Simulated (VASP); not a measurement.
# Sc2Ga3N3 (P4/mmm) in VASP: single point with PBE

Aim: the single point of Sc2Ga3N3 with PBE.

Everything below comes from runs of VASP 6.6.1. Logs are shortened: lines on timing, memory, paths and dates and some standing lists are left out, and cuts for length are marked.

## 1. The cell of the first run

The structure is tetragonal, space group P4/mmm (No. 123). The conventional cell has a = 3.083 Å, b = 3.083 Å, c = 12.204 Å, α = 90.00°, β = 90.00°, γ = 90.00°. Sc (site symmetry 4mm) has 5 N at 2.18 to 2.20 Å within 2.9 Å. Within 2.9 Å of Ga (site symmetry 4/mmm) lie 6 N at 2.18 to 2.20 Å. Ga (site symmetry 4mm) has 1 N at 2.38 Å and 5 Ga at 3.06 to 3.08 Å and 4 Sc at 3.22 Å within 3.3 Å. Within 2.9 Å of N (site symmetry 4mm) lie 4 Sc at 2.18 Å and 2 Ga at 2.20 to 2.38 Å. N (site symmetry 4/mmm) has 4 Ga at 2.18 Å and 2 Sc at 2.20 Å within 2.9 Å.

## 2. Single point, PBE

INCAR

```
SYSTEM = Sc2Ga3N3
PREC = Accurate
ENCUT = 600
EDIFF = 1E-6
ISMEAR = 0
SIGMA = 0.15
LREAL = .False.
LASPH = .True.
NELM = 120
ALGO = Normal
ISIF = 2
LWAVE = .False.
LCHARG = .False.
GGA = PE
NBANDS = 48
GGA_COMPAT = .False.
```

KPOINTS

```
regular mesh
0
Gamma
  4 4 1
  0 0 0
```

POSCAR

```
Sc2Ga3N3
1.0
    3.0827751967      0.0000000000      0.0000000000
    0.0000000000      3.0827751967      0.0000000000
    0.0000000000      0.0000000000     12.2039599555
Sc Ga N
2 3 3
Direct
    0.5000000000      0.5000000000      0.8199581339
    0.5000000000      0.5000000000      0.1800418661
    0.0000000000      0.0000000000      0.0000000000
    0.0000000000      0.0000000000      0.3745599555
    0.0000000000      0.0000000000      0.6254400445
    0.0000000000      0.0000000000      0.8201256026
    0.0000000000      0.0000000000      0.1798743974
    0.5000000000      0.5000000000      0.0000000000
```

Potentials or basis: VASP PAW PBE potentials, release 64 (Sc_sv, Ga_d, N).

Launch:

```bash
> cat potpaw_PBE.64/Sc_sv/POTCAR potpaw_PBE.64/Ga_d/POTCAR potpaw_PBE.64/N/POTCAR > POTCAR
> mpirun -np 1 vasp_std > vasp.out
```

OUTCAR:

```text
SYSTEM = Sc2Ga3N3
   PREC = Accurate
   ENCUT = 600
   EDIFF = 1E-6
   ISMEAR = 0
   LREAL = .False.
   LASPH = .True.
   NELM = 120
   ISIF = 2
   GGA = PE

 ion  position               nearest neighbor table
   1  0.500  0.500  0.820-   6 2.18   6 2.18   6 2.18   6 2.18   8 2.20   3 3.10   3 3.10   3 3.10
                             3 3.10
   2  0.500  0.500  0.180-   7 2.18   7 2.18   7 2.18   7 2.18   8 2.20   3 3.10   3 3.10   3 3.10
                             3 3.10
   3  0.000  0.000  0.000-   8 2.18   8 2.18   8 2.18   8 2.18   6 2.20   7 2.20   2 3.10   2 3.10
                             1 3.10   2 3.10   1 3.10   1 3.10   2 3.10   1 3.10
   4  0.000  0.000  0.375-
   5  0.000  0.000  0.625-
   6  0.000  0.000  0.820-   1 2.18   1 2.18   1 2.18   1 2.18   3 2.20
   7  0.000  0.000  0.180-   2 2.18   2 2.18   2 2.18   2 2.18   3 2.20
   8  0.500  0.500  0.000-   3 2.18   3 2.18   3 2.18   3 2.18   1 2.20   2 2.20

  LATTYP: Found a simple tetragonal cell.
 ALAT       =     3.0827751967
 C/A-ratio  =     3.9587576702

  Lattice vectors:

 A1 = (   3.0827751967,   0.0000000000,   0.0000000000)
 A2 = (   0.0000000000,   3.0827751967,   0.0000000000)
 A3 = (   0.0000000000,   0.0000000000,  12.2039599555)

Analysis of symmetry for initial positions (statically):
=====================================================================
 Subroutine PRICEL returns:
 Original cell was already a primitive cell.

 Routine SETGRP: Setting up the symmetry group for a
 simple tetragonal supercell.

 Subroutine GETGRP returns: Found 16 space group operations
 (whereof 16 operations were pure point group operations)
 out of a pool of 16 trial point group operations.

The static configuration has the point symmetry D_4h.

Analysis of symmetry for dynamics (positions and initial velocities):
=====================================================================
 Subroutine PRICEL returns:
 Original cell was already a primitive cell.

 Routine SETGRP: Setting up the symmetry group for a
 simple tetragonal supercell.

 Subroutine GETGRP returns: Found 16 space group operations
 (whereof 16 operations were pure point group operations)
 out of a pool of 16 trial point group operations.

The dynamic configuration has the point symmetry D_4h.

 Subroutine INISYM returns: Found 16 space group operations
 (whereof 16 operations are pure point group operations),
 and found     1 'primitive' translations

----------------------------------------------------------------------------------------

                                     Primitive cell

  volume of cell :     115.9804

  direct lattice vectors                    reciprocal lattice vectors
     3.082775197  0.000000000  0.000000000     0.324383043  0.000000000  0.000000000
     0.000000000  3.082775197  0.000000000     0.000000000  0.324383043  0.000000000
     0.000000000  0.000000000 12.203959956     0.000000000  0.000000000  0.081940616

  length of vectors
     3.082775197  3.082775197 12.203959956     0.324383043  0.324383043  0.081940616

  position of ions in fractional coordinates (direct lattice)
     0.500000000  0.500000000  0.819958134
     0.500000000  0.500000000  0.180041866
     0.000000000  0.000000000  0.000000000
     0.000000000  0.000000000  0.374559955
     0.000000000  0.000000000  0.625440045
     0.000000000  0.000000000  0.820125603
     0.000000000  0.000000000  0.179874397
     0.500000000  0.500000000  0.000000000

  ion indices of the primitive-cell ions
   primitive index   ion index
                 1           1
                 2           2
                 3           3
                 4           4
                 5           5
                 6           6
                 7           7
                 8           8

----------------------------------------------------------------------------------------

 KPOINTS: regular mesh

Automatic generation of k-mesh.
 Grid dimensions read from file:
 generate k-points for:    4    4    1

 Generating k-lattice:

  Cartesian coordinates                     Fractional coordinates (reciprocal lattice)
     0.081095761  0.000000000  0.000000000     0.250000000  0.000000000  0.000000000
     0.000000000  0.081095761  0.000000000     0.000000000  0.250000000  0.000000000
     0.000000000  0.000000000  0.081940616     0.000000000  0.000000000  1.000000000

  Length of vectors
     0.081095761  0.081095761  0.081940616

  Shift w.r.t. Gamma in fractional coordinates (k-lattice)
     0.000000000  0.000000000  0.000000000

 Subroutine IBZKPT returns following result:
 ===========================================

 Found      6 irreducible k-points:

 Following reciprocal coordinates:
            Coordinates               Weight
  0.000000  0.000000  0.000000      1.000000
  0.250000  0.000000  0.000000      4.000000
  0.500000  0.000000  0.000000      2.000000
  0.250000  0.250000  0.000000      4.000000
  0.500000  0.250000  0.000000      4.000000
  0.500000  0.500000  0.000000      1.000000
   k-points           NKPTS =      6   k-points in BZ     NKDIM =      6   number of bands    NBANDS=     48
   number of dos      NEDOS =    301   number of ions     NIONS =      8
   total plane-waves  NPLWV =  76832
   dimension x,y,z NGX =    28 NGY =   28 NGZ =   98
   dimension x,y,z NGXF=    56 NGYF=   56 NGZF=  196
   ions per type =               2   3   3
   NGX,Y,Z   is equivalent  to a cutoff of  15.10, 15.10, 13.35 a.u.
   NGXF,Y,Z  is equivalent  to a cutoff of  30.20, 30.20, 26.70 a.u.
 SYSTEM =  Sc2Ga3N3
   PREC   = accura    normal or accurate (medium, high low for compatibility)
   ISTART =      0    job   : 0-new  1-cont  2-samecut
   ICHARG =      2    charge: 1-file 2-atom 10-const
   ISPIN  =      1    spin polarized calculation?
   LNONCOLLINEAR =      F non collinear calculations
   LSORBIT =      F    spin-orbit coupling
   LASPH  =      T    aspherical Exc in radial PAW
   ENCUT  =  600.0 eV  44.10 Ry    6.64 a.u.   6.16  6.16 24.37*2*pi/ulx,y,z
   NELM   =    120;   NELMIN=  2; NELMDL= -5     # of ELM steps
   EDIFF  = 0.1E-05   stopping-criterion for ELM
   LREAL  =      F    real-space projection
[... 7 lines left out ...]
   TEBEG  =    0.0;   TEEND  =   0.0 temperature during run
   PSTRESS=    0.0 pullay stress
   NELECT =      76.0000    total number of electrons
   NUPDOWN=      -1.0000    fix difference up-down
   EMIN   =  10.00;   EMAX   =-10.00  energy-range for DOS
   EFERMI =   0.00;   METHOD = LEGACY
   ISMEAR =     0;   SIGMA  =   0.15  broadening in eV -4-tet -1-fermi 0-gaus
   EFERMI_NEDOS =   21; number of points for ismear=-14 and -15
   IALGO  =     38    algorithm
   IMIX   =      4    mixing-type and parameters
     AMIX     =   0.40;   BMIX     =  1.00
     AMIX_MAG =   1.60;   BMIX_MAG =  1.00
  volume/ion in A,a.u.               =      14.50        97.83
  Fermi-wavevector in a.u.,A,eV,Ry     =   1.421951  2.687097 27.510215  2.021944
  Thomas-Fermi vector in A             =   2.542706
   LORBIT       =      0    0 simple, 1 ext, 2 COOP (PROOUT), +10 PAW based schemes
   GGA     = PE    functional components
   LHFCALC =     F    Hartree Fock is set to
   AEXX    =    0.0000 exact exchange contribution
   IVDW    =     0    specifies the selected vdW correction
   LEPSILON=     F    determine dielectric tensor
   LRPA    =     F    only Hartree local field effects (RPA)
 non-spin polarized calculation
 Gauss-broadening in eV      SIGMA  =   0.15
  energy-cutoff  :      600.00
  volume of cell :      115.98
 maximum number of plane-waves:      3904
 NGX is ok and might be reduce to    28

 number of electron      75.9999981 magnetization

 Free energy of the ion-electron system (eV)
  ---------------------------------------------------
  ext. energy  EPLUGINS =         0.00000000
  ---------------------------------------------------
  free energy    TOTEN  =       -52.39097376 eV

  energy without entropy =      -52.37881778  energy(sigma->0) =      -52.38489577

 E-fermi :   5.3304     XC(G=0): -11.0148

 val. band max:        5.1856744235   @ k =   0.5000   0.5000   0.0000
 cond. band min:       5.4248134774   @ k =   0.0000   0.0000   0.0000
 fundamental gap:      0.2391390540
 Fermi energy:         5.3304499017

 k-point     1 :       0.0000    0.0000    0.0000
  band No.  band energies     occupation
      1     -43.6545      2.00000
      2     -43.6541      2.00000
      3     -22.4962      2.00000
      4     -22.4658      2.00000
      5     -22.1001      2.00000
      6     -22.1001      2.00000
[... 40 lines left out ...]
     47       8.9642      0.00000
     48       8.9792      0.00000

 k-point     2 :       0.2500    0.0000    0.0000
  band No.  band energies     occupation
      1     -43.6309      2.00000
      2     -43.6305      2.00000
      3     -22.4668      2.00000
      4     -22.4398      2.00000
      5     -22.3655      2.00000
      6     -22.3636      2.00000
[... 40 lines left out ...]
     47       9.6873      0.00000
     48       9.7649      0.00000

 k-point     3 :       0.5000    0.0000    0.0000
  band No.  band energies     occupation
      1     -43.6071      2.00000
      2     -43.6067      2.00000
      3     -22.6176      2.00000
      4     -22.6143      2.00000
      5     -22.4368      2.00000
      6     -22.4135      2.00000
[... 40 lines left out ...]
     47       9.6590      0.00000
     48       9.9505      0.00000

 k-point     4 :       0.2500    0.2500    0.0000
  band No.  band energies     occupation
      1     -43.6080      2.00000
      2     -43.6076      2.00000
      3     -22.4405      2.00000
      4     -22.4158      2.00000
      5     -22.3345      2.00000
      6     -22.3324      2.00000
[... 40 lines left out ...]
     47       9.0127      0.00000
     48       9.5245      0.00000

 k-point     5 :       0.5000    0.2500    0.0000
  band No.  band energies     occupation
      1     -43.5849      2.00000
      2     -43.5846      2.00000
      3     -22.5428      2.00000
      4     -22.5405      2.00000
      5     -22.4139      2.00000
      6     -22.3915      2.00000
[... 40 lines left out ...]
     47      10.0024      0.00000
     48      10.0850      0.00000

 k-point     6 :       0.5000    0.5000    0.0000
  band No.  band energies     occupation
      1     -43.5626      2.00000
      2     -43.5623      2.00000
      3     -22.4659      2.00000
      4     -22.4659      2.00000
      5     -22.4648      2.00000
      6     -22.4648      2.00000
[... 40 lines left out ...]
     47       8.0346      0.00000
     48       8.9158      0.00000

------------------------ aborting loop because EDIFF is reached ----------------------------------------

  FORCE on cell =-STRESS in cart. coord.  units (eV):
  Direction    XX          YY          ZZ          XY          YZ          ZX
  --------------------------------------------------------------------------------------
  -------------------------------------------------------------------------------------
  Total        0.4326284      0.4326284      0.3831267      0.0000000      0.0000000     -0.0000000
  in kB        5.9764200      5.9764200      5.2925928      0.0000000      0.0000000     -0.0000000
  external PRESSURE =       5.7484776 kB  Pullay stress =       0.0000000 kB

 VOLUME and BASIS-vectors are now :
 -----------------------------------------------------------------------------
  energy-cutoff  :      600.00
  volume of cell :      115.98
      direct lattice vectors                 reciprocal lattice vectors
     3.082775197  0.000000000  0.000000000     0.324383043  0.000000000  0.000000000
     0.000000000  3.082775197  0.000000000     0.000000000  0.324383043  0.000000000
     0.000000000  0.000000000 12.203959956     0.000000000  0.000000000  0.081940616

 POSITION                                       TOTAL-FORCE (eV/Angst)
 -----------------------------------------------------------------------------------
      1.54139      1.54139     10.00674         0.000000     -0.000000     -0.016303
      1.54139      1.54139      2.19722         0.000000      0.000000      0.016303
      0.00000      0.00000      0.00000         0.000000      0.000000      0.000000
      0.00000      0.00000      4.57111        -0.000000      0.000000     -0.049549
      0.00000      0.00000      7.63285         0.000000     -0.000000      0.049549
      0.00000      0.00000     10.00878         0.000000      0.000000     -0.051726
      0.00000      0.00000      2.19518        -0.000000     -0.000000      0.051726
      1.54139      1.54139      0.00000         0.000000      0.000000      0.000000
 -----------------------------------------------------------------------------------
    total drift:                               -0.000000      0.000000      0.000000

  FREE ENERGIE OF THE ION-ELECTRON SYSTEM (eV)
  ---------------------------------------------------
  free  energy   TOTEN  =       -52.3909737567 eV

  energy  without entropy=      -52.3788177780  energy(sigma->0) =      -52.38489577
```

Run time: 44 s. Hardware: 1 thread of Intel Xeon (Emerald Rapids), shared host; peak memory 0.28 GiB.

What came out:

```
Free energy            : -52.3910 eV
Pressure               : 0.6 GPa
Largest force          : 0.052 eV/Å
Band gap on the k mesh : zero (bands 38 and 39 overlap by 2.52 eV)
```

Forces on the atoms (eV/Å):
```
Sc   0.000  0.000 -0.016
Sc   0.000  0.000  0.016
Ga   0.000  0.000  0.000
Ga   0.000  0.000 -0.050
Ga   0.000  0.000  0.050
N    0.000  0.000 -0.052
N    0.000  0.000  0.052
N    0.000  0.000  0.000
```

Levels at points of the mesh, in eV from the Fermi level:
```
           k point  band 35  band 36  band 37  band 38  band 39  band 40  band 41  band 42
(0.00, 0.00, 0.00)    -1.12    -0.98    -0.98    -0.74     0.09     0.15     2.32     2.93
(0.50, 0.00, 0.00)    -2.48    -2.36    -2.15    -1.55    -1.54     2.74     3.21     3.38
(0.50, 0.50, 0.00)    -2.70    -2.03    -0.18    -0.18    -0.14    -0.14     0.46     1.13
```

Caveat: the k points lie up to 0.51 Å⁻¹ apart, too coarse for converged energies and pressures of a metal.

The gap in the log of VASP goes by the Fermi energy; the results here count the filled bands.